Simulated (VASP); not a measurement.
Si29C3: single point with PBEsol

Crystal: Si29C3.

```xyz
64
Lattice="10.4898 0.0000 0.0000 0.0000 10.4898 0.0000 0.0000 0.0000 10.4898" Properties=species:S:1:pos:R:3 pbc="T T T"
Si    0.0653    0.0608    0.0102
Si    0.0129   10.4788    5.1647
Si    0.0021    5.2139    5.1617
Si    5.2070   10.4748    0.0077
Si    5.2662   10.4404    5.2017
Si    5.2590    5.2396   10.4366
Si    5.3275    5.2626    5.2507
Si    1.3552    1.2600    1.3066
Si    1.2850    1.3343    6.5890
Si    1.3682    6.6272    1.3166
Si    1.3068    6.5310    6.5688
Si    6.5599    1.3311    6.5657
Si    6.5119    6.5454    1.3254
Si    6.5724    6.6193    6.5231
Si    2.6126    2.6558    0.0071
Si    2.5762    7.8590    0.0043
Si    2.5933    7.8653    5.2687
Si    7.8235    2.5514   10.4867
Si    7.9174    2.6012    5.2330
Si    7.8217    7.8211    0.0519
Si    7.8567    7.9279    5.2130
Si    3.9478    3.9596    1.3100
Si    3.9020    3.9910    6.5525
Si    3.8888    9.1655    1.2839
Si    3.9494    9.2015    6.5889
Si    9.2098    3.9707    1.2969
Si    9.1373    3.9645    6.4670
Si    9.1572    9.1631    1.2397
Si    9.2296    9.1689    6.5763
Si    2.5978    0.0211    2.6160
Si    2.6574   10.4830    7.7998
Si    2.6097    5.2458    2.6416
Si    2.6432    5.2441    7.8942
Si    7.8858   10.4595    2.6862
Si    7.8417   10.4726    7.8420
Si    7.9480    5.2630    2.6427
Si    7.9092    5.2697    7.8544
Si    3.9949    1.3548    9.2502
Si    3.9116    6.5056    3.8938
Si    3.8687    6.5450    9.2313
Si    9.2491    1.2610    3.9702
Si    9.1556    1.3364    9.2040
Si    9.2052    6.5624    3.8913
Si    9.1805    6.5254    9.2135
Si    0.0111    2.5756    2.5651
Si   10.4778    7.8485    2.5095
Si   10.4754    7.9233    7.8099
Si    5.2565    2.5833    2.6452
Si    5.3738    2.6507    7.8229
Si    5.2346    7.8637    2.6117
Si    5.2451    7.8660    7.7733
Si    1.2923    3.9260    9.1120
Si    1.3310    9.1516    3.9650
Si    1.3075    9.2108    9.1955
Si    6.5119    3.9594    3.9250
Si    6.5663    3.9291    9.1904
Si    6.4847    9.2345    3.9195
Si    6.5887    9.2259    9.1778
C    10.4495    5.2820    0.0149
C     6.5214    1.3686    1.3138
C     2.5507    2.6340    5.2757
C     4.0782    1.3062    3.8455
C     0.0369    2.6258    7.9056
C     1.3147    3.9574    3.9719
```

| Item | Value |
| --- | --- |
| Program | VASP 6.6.1 |
| Task | single point |
| Functional | PBEsol |
| Potentials or basis | VASP PAW PBE potentials, release 64 (Si, C) |
| Cutoff | 520 eV |
| k mesh | 1 × 1 × 1, shifted |
| Occupations | methfessel-paxton, width 0.05 eV |
| Spin | no spin polarisation |

```json
{
 "Pressure": "4.5 GPa",
 "Largest force": "4.336 eV/Å",
 "Band gap on the k mesh": "0.71 eV"
}
```

Forces in eV/Å, atoms in the order of the input:
```
Si  -1.398 -0.647 -0.489
Si   0.775 -0.348  2.041
Si   2.494 -1.607 -0.957
Si   2.274  1.617  1.825
Si  -2.576  3.479 -0.257
Si  -0.281  0.164  0.629
Si  -1.535  0.174  0.099
Si   0.205  1.470  0.130
Si  -0.329  3.211 -0.549
Si  -2.257 -3.321 -1.220
Si  -0.344 -0.202 -0.273
Si   0.454 -0.900 -1.361
Si   0.433 -0.667  0.375
Si   0.780 -0.633  0.179
Si  -0.210  0.051 -0.157
Si   0.497  0.764 -0.784
Si   1.010 -0.471  0.093
Si  -1.648 -0.414  2.765
Si  -0.916 -0.203 -0.542
Si   0.112  0.188 -1.126
Si   0.593 -0.071 -0.199
Si  -0.006 -0.426  0.351
Si  -0.579 -2.546 -1.944
Si   0.322  0.144  0.692
Si  -0.204 -0.346 -1.614
Si   1.438  1.072 -2.172
Si   2.223 -1.420  2.251
Si   0.080  0.930  0.353
Si  -1.212  1.139 -1.292
Si   2.672  0.868  2.377
Si  -0.155  1.143  1.763
Si  -2.070 -2.387  1.298
Si  -0.753  0.178 -0.256
Si  -1.207  1.881 -2.483
Si   1.077  0.541  0.026
Si  -1.445 -0.452 -0.595
Si  -0.516 -0.212  0.072
Si  -0.392  0.279 -1.657
Si   0.547  0.875  1.161
Si   1.177  0.642 -0.843
Si  -1.069  1.288 -1.263
Si   2.210  0.813 -2.371
Si   0.108  0.906  0.532
Si   2.218 -0.878  1.620
Si   1.543  1.925  2.008
Si  -0.012  0.877  1.234
Si   0.747 -1.531  1.827
Si  -0.337 -3.120 -0.597
Si  -2.433  0.288  0.534
Si  -0.644  0.095  0.031
Si  -0.165 -0.010  2.191
Si  -3.644 -0.516  0.566
Si  -0.174 -0.132 -1.268
Si   0.116 -0.069 -0.959
Si   1.501 -0.796 -0.245
Si   0.869  0.289 -0.364
Si   0.986 -1.325 -0.853
Si  -0.722 -1.111  0.254
C    0.158 -0.258 -0.413
C    0.104 -0.457  0.238
C   -0.023  0.943  0.120
C   -0.455 -0.591 -0.029
C   -0.062  0.189 -0.225
C    0.049 -0.358 -0.275
```

Stress tensor (GPa, compression positive):
```
 4.44 -1.93 -0.32
-1.93  4.56  0.81
-0.32  0.81  4.39
```

Levels at points of the mesh, in eV from the valence-band top:
```
           k point  band 125  band 126  band 127  band 128  band 129  band 130  band 131  band 132
(0.25, 0.25, 0.25)     -0.58     -0.53     -0.11     -0.03      0.73      0.81      0.89      1.12
```

Run time: 22 min on 1 thread of Intel(R) Xeon(R) Platinum 8488C (Sapphire Rapids), on a shared host, peak memory 1.2 GiB.

Caveat: the cell stands under pressure; the PAW data sets were made with another functional, which shifts forces and pressure a little; a shifted mesh leaves out Γ, where band edges can lie. A k mesh can miss the band edges.
